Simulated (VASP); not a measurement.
# GeS (Pnma) in VASP: relaxation of shape and atoms at fixed volume with PBE+D3(BJ)

Aim: the relaxation of shape and atoms at fixed volume of GeS with PBE+D3(BJ).

Program: VASP 6.6.1. These are calculated values, not measurements. Logs are shortened: lines on timing, memory, paths and dates and some standing lists are left out, and cuts for length are marked.

### Step 1. The cell of the first run

The structure is orthorhombic, space group Pnma (No. 62). The conventional cell has a = 10.897 Å, b = 3.723 Å, c = 4.465 Å, α = 90.00°, β = 90.00°, γ = 90.00°. Ge (site symmetry m) has 6 S at 2.49 to 3.43 Å and 4 Ge at 3.54 to 3.72 Å within 3.8 Å. S (site symmetry m) has 6 Ge at 2.49 to 3.43 Å and 8 S at 3.60 to 3.81 Å within 3.9 Å.

### Step 2. Relaxation of shape and atoms at fixed volume, PBE+D3(BJ) (22.64 Å³/atom)

Input file INCAR:

```
  PREC = Accurate
  ENCUT = 500
  EDIFF = 1E-7
  ISMEAR = 0
  SIGMA = 0.02
  LREAL = False
  LASPH = True
  NELM = 120
  ALGO = Normal
  ISIF = 4
  LWAVE = False
  LCHARG = False
  GGA = PE
  IVDW = 12
  IBRION = 2
  NSW = 50
  EDIFFG = -0.01
  GGA_COMPAT = False
  NELMIN = 4
  KPAR = 4
```

Input file KPOINTS:

```
regular mesh
0
Gamma
  4 8 6
```

Input file POSCAR:

```
GeS
1.0
   10.8971167798      0.0000000000      0.0000000000
    0.0000000000      3.7225167282      0.0000000000
    0.0000000000      0.0000000000      4.4651366064
Ge S
4 4
Direct
    0.1261953975      0.2500000000      0.1371003244
    0.3738046025      0.7500000000      0.6371003244
    0.6261953975      0.2500000000      0.3628996756
    0.8738046025      0.7500000000      0.8628996756
    0.8477121151      0.2500000000      0.4974459453
    0.6522878849      0.7500000000     -0.0025540547
    0.3477121151      0.2500000000      1.0025540547
    0.1522878849      0.7500000000      0.5025540547
```

Potentials or basis: VASP PAW PBE potentials, release 64 (Ge_d, S).

On the command line:

```sh
> cat potpaw_PBE.64/Ge_d/POTCAR potpaw_PBE.64/S/POTCAR > POTCAR
> mpirun -np 4 vasp_std > vasp.out
```

OUTCAR:

```text
PREC = Accurate
   ENCUT = 500
   EDIFF = 1E-7
   ISMEAR = 0
   LREAL = False
   LASPH = True
   NELM = 120
   ISIF = 4
   GGA = PE
   IVDW = 12
   IBRION = 2
   NSW = 50
   EDIFFG = -0.01
   NELMIN = 4
 IVDW          = 12

 ion  position               nearest neighbor table
   1  0.126  0.250  0.137-   7 2.49   8 2.49   8 2.49
   2  0.374  0.750  0.637-   8 2.49   7 2.49   7 2.49
   3  0.626  0.250  0.363-   5 2.49   6 2.49   6 2.49
   4  0.874  0.750  0.863-   6 2.49   5 2.49   5 2.49
   5  0.848  0.250  0.497-   3 2.49   4 2.49   4 2.49
   6  0.652  0.750  0.997-   4 2.49   3 2.49   3 2.49
   7  0.348  0.250  0.003-   1 2.49   2 2.49   2 2.49
   8  0.152  0.750  0.503-   2 2.49   1 2.49   1 2.49

  LATTYP: Found a simple orthorhombic cell.
 ALAT       =     3.7225167282
 B/A-ratio  =     1.1994940339
 C/A-ratio  =     2.9273519974

  Lattice vectors:

 A1 = (   0.0000000000,   3.7225167282,   0.0000000000)
 A2 = (   0.0000000000,   0.0000000000,   4.4651366064)
 A3 = (  10.8971167798,   0.0000000000,   0.0000000000)

Analysis of symmetry for initial positions (statically):
=====================================================================
 Subroutine PRICEL returns:
 Original cell was already a primitive cell.

 Routine SETGRP: Setting up the symmetry group for a
 simple orthorhombic supercell.

 Subroutine GETGRP returns: Found  8 space group operations
 (whereof  2 operations were pure point group operations)
 out of a pool of  8 trial point group operations.

The static configuration has the point symmetry S_2 .
 The point group associated with its full space group is D_2h.

Analysis of symmetry for dynamics (positions and initial velocities):
=====================================================================
 Subroutine PRICEL returns:
 Original cell was already a primitive cell.

 Routine SETGRP: Setting up the symmetry group for a
 simple orthorhombic supercell.

 Subroutine GETGRP returns: Found  8 space group operations
 (whereof  2 operations were pure point group operations)
 out of a pool of  8 trial point group operations.

The dynamic configuration has the point symmetry S_2 .
 The point group associated with its full space group is D_2h.

 Subroutine INISYM returns: Found  8 space group operations
 (whereof  2 operations are pure point group operations),
 and found     1 'primitive' translations

----------------------------------------------------------------------------------------

[... 86 lines left out ...]
   k-points           NKPTS =     60   k-points in BZ     NKDIM =     60   number of bands    NBANDS=     48
   number of dos      NEDOS =    301   number of ions     NIONS =      8
   total plane-waves  NPLWV =  80640
   dimension x,y,z NGX =    80 NGY =   28 NGZ =   36
   dimension x,y,z NGXF=   160 NGYF=   56 NGZF=   72
   ions per type =               4   4
   NGX,Y,Z   is equivalent  to a cutoff of  12.20, 12.50, 13.40 a.u.
   NGXF,Y,Z  is equivalent  to a cutoff of  24.41, 25.01, 26.81 a.u.
 SYSTEM =  unknown system
   PREC   = accura    normal or accurate (medium, high low for compatibility)
   ISTART =      0    job   : 0-new  1-cont  2-samecut
   ICHARG =      2    charge: 1-file 2-atom 10-const
   ISPIN  =      1    spin polarized calculation?
   LNONCOLLINEAR =      F non collinear calculations
   LSORBIT =      F    spin-orbit coupling
   LASPH  =      T    aspherical Exc in radial PAW
   ENCUT  =  500.0 eV  36.75 Ry    6.06 a.u.  19.87  6.79  8.14*2*pi/ulx,y,z
   NELM   =    120;   NELMIN=  4; NELMDL= -5     # of ELM steps
   EDIFF  = 0.1E-06   stopping-criterion for ELM
   LREAL  =      F    real-space projection
   EDIFFG = -.1E-01   stopping-criterion for IOM
   NSW    =     50    number of steps for IOM
   IBRION =      2    ionic relax: 0-MD 1-quasi-New 2-CG
   NFREE  =      1    steps in history (QN), initial steepest desc. (CG)
   ISIF   =      4    stress and relaxation
   ISYM   =      2    0-nonsym 1-usesym 2-fastsym
   POTIM  = 0.5000    time-step for ionic-motion
   TEBEG  =    0.0;   TEEND  =   0.0 temperature during run
   PSTRESS=    0.0 pullay stress
   NELECT =      80.0000    total number of electrons
   NUPDOWN=      -1.0000    fix difference up-down
   EMIN   =  10.00;   EMAX   =-10.00  energy-range for DOS
   EFERMI =   0.00;   METHOD = LEGACY
   ISMEAR =     0;   SIGMA  =   0.02  broadening in eV -4-tet -1-fermi 0-gaus
   EFERMI_NEDOS =   21; number of points for ismear=-14 and -15
   IALGO  =     38    algorithm
   IMIX   =      4    mixing-type and parameters
     AMIX     =   0.40;   BMIX     =  1.00
     AMIX_MAG =   1.60;   BMIX_MAG =  1.00
  volume/ion in A,a.u.               =      22.64       152.79
  Fermi-wavevector in a.u.,A,eV,Ry     =   1.246744  2.356004 21.148483  1.554370
  Thomas-Fermi vector in A             =   2.380907
   LORBIT       =      0    0 simple, 1 ext, 2 COOP (PROOUT), +10 PAW based schemes
   GGA     = PE    functional components
   LHFCALC =     F    Hartree Fock is set to
   AEXX    =    0.0000 exact exchange contribution
   IVDW    =    12    specifies the selected vdW correction
   LEPSILON=     F    determine dielectric tensor
   LRPA    =     F    only Hartree local field effects (RPA)
 conjugate gradient relaxation of ions
 non-spin polarized calculation
 Gauss-broadening in eV      SIGMA  =   0.02
  energy-cutoff  :      500.00
  volume of cell :      181.13
 maximum number of plane-waves:      4628
 NGX is ok and might be reduce to    80

--------------------------------------- Ionic step        1  -------------------------------------------

 number of electron      79.9999969 magnetization

 Free energy of the ion-electron system (eV)
  ---------------------------------------------------
  ext. energy  EPLUGINS =         0.00000000
  ---------------------------------------------------
  free energy    TOTEN  =       -36.61584926 eV

  energy without entropy =      -36.61584926  energy(sigma->0) =      -36.61584926

------------------------ aborting loop because EDIFF is reached ----------------------------------------

 Edisp (eV)   -2.53581

 E8    (eV) :    -1.0370
[... 267 lines left out ...]
--------------------------------------- Ionic step        7  -------------------------------------------

 number of electron      79.9999995 magnetization

 Free energy of the ion-electron system (eV)
  ---------------------------------------------------
  ext. energy  EPLUGINS =         0.00000000
  ---------------------------------------------------
  free energy    TOTEN  =       -36.64215226 eV

  energy without entropy =      -36.64215226  energy(sigma->0) =      -36.64215226

 E-fermi :   4.0911     XC(G=0):  -9.6015

 val. band max:        3.9902899327   @ k =   0.0000   0.0000   0.0000
 cond. band min:       5.2680055450   @ k =   0.0000   0.0000   0.0000
 fundamental gap:      1.2777156123
 Fermi energy:         4.0911006402

 k-point     1 :       0.0000    0.0000    0.0000
  band No.  band energies     occupation
      1     -20.3662      2.00000
      2     -20.3649      2.00000
      3     -20.3600      2.00000
      4     -20.3592      2.00000
      5     -20.3579      2.00000
      6     -20.3573      2.00000
[... 1213 lines left out ...]
     47       7.9699      0.00000
     48       7.9699      0.00000

 [... further k-points ...]

------------------------ aborting loop because EDIFF is reached ----------------------------------------

 Edisp (eV)   -2.52878

 E8    (eV) :    -1.0339
[... 31 lines left out ...]
  FREE ENERGIE OF THE ION-ELECTRON SYSTEM (eV)
  ---------------------------------------------------
  free  energy   TOTEN  =       -39.1709331842 eV

  energy  without entropy=      -39.1709331842  energy(sigma->0) =      -39.17093318

 reached required accuracy - stopping structural energy minimisation
```

Wall time 6.8 min (4 MPI ranks of Intel Xeon 6975P-C (Granite Rapids), shared host); peak memory 0.53 GiB.

Results:

```yaml
Free_energy: -39.1709 eV
Energy_gained_by_relaxing: 2.4 meV/atom
Ionic_steps: 7
Pressure_after_relaxing: -2.3 GPa
Largest_force_after_relaxing: 0.006 eV/Å
Band_gap_on_the_k_mesh: 1.28 eV
Dispersion_energy_per_atom: -0.316 eV
```

Forces on the atoms (eV/Å):
```
Ge  -0.002  0.000  0.002
Ge   0.002  0.000  0.002
Ge  -0.002  0.000 -0.002
Ge   0.002  0.000 -0.002
S   -0.006  0.000  0.002
S    0.006  0.000  0.002
S   -0.006  0.000 -0.002
S    0.006  0.000 -0.002
```

The path:
| step | energy change (eV) | largest force (eV/Å) | pressure (GPa) | volume (Å³) |
| --- | --- | --- | --- | --- |
| 1 | 0.0000 | 0.1964 | -3.50 | 181.13 |
| 2 | -0.0098 | 0.1113 | -3.12 | 181.13 |
| 3 | -0.0153 | 0.0439 | -2.58 | 181.13 |
| 4 | -0.0176 | 0.0209 | -2.50 | 181.13 |
| 5 | -0.0190 | 0.0154 | -2.39 | 181.13 |
| 6 | -0.0190 | 0.0188 | -2.38 | 181.13 |
| 7 | -0.0193 | 0.0065 | -2.35 | 181.13 |

Final structure:
```
Ge S
1.0
    10.94990    0.00000    0.00000
     0.00000    3.67242    0.00000
     0.00000    0.00000    4.50423
Ge S
4 4
Cartesian
  1.4045 0.9181 0.6303
  4.0704 2.7543 2.8824
  6.8795 0.9181 1.6218
  9.5454 2.7543 3.8739
  9.2631 0.9181 2.2537
  7.1617 2.7543 0.0016
  3.7882 0.9181 4.5026
  1.6868 2.7543 2.2505
```

Levels at points of the mesh, in eV from the valence-band top:
| k point | band 38 | band 39 | band 40 | band 41 | band 42 | band 43 |
| --- | --- | --- | --- | --- | --- | --- |
| (0.00, 0.00, 0.00) | -0.85 | -0.71 | 0.00 | 1.28 | 2.58 | 2.74 |
| (0.50, 0.00, 0.00) | -1.71 | -0.31 | -0.31 | 2.35 | 2.35 | 2.61 |
| (0.00, 0.50, 0.00) | -1.46 | -1.09 | -1.09 | 1.45 | 1.45 | 1.70 |
| (0.50, 0.50, 0.00) | -1.42 | -1.42 | -1.42 | 1.76 | 1.76 | 1.76 |
| (0.00, 0.00, 0.50) | -0.95 | -0.34 | -0.34 | 1.79 | 1.79 | 2.46 |
| (0.50, 0.00, 0.50) | -0.79 | -0.36 | -0.36 | 1.80 | 1.80 | 2.35 |
| (0.00, 0.50, 0.50) | -1.82 | -1.15 | -1.15 | 3.10 | 3.10 | 3.20 |
| (0.50, 0.50, 0.50) | -1.30 | -1.30 | -1.30 | 2.95 | 2.95 | 2.95 |

A k mesh can miss the band edges.
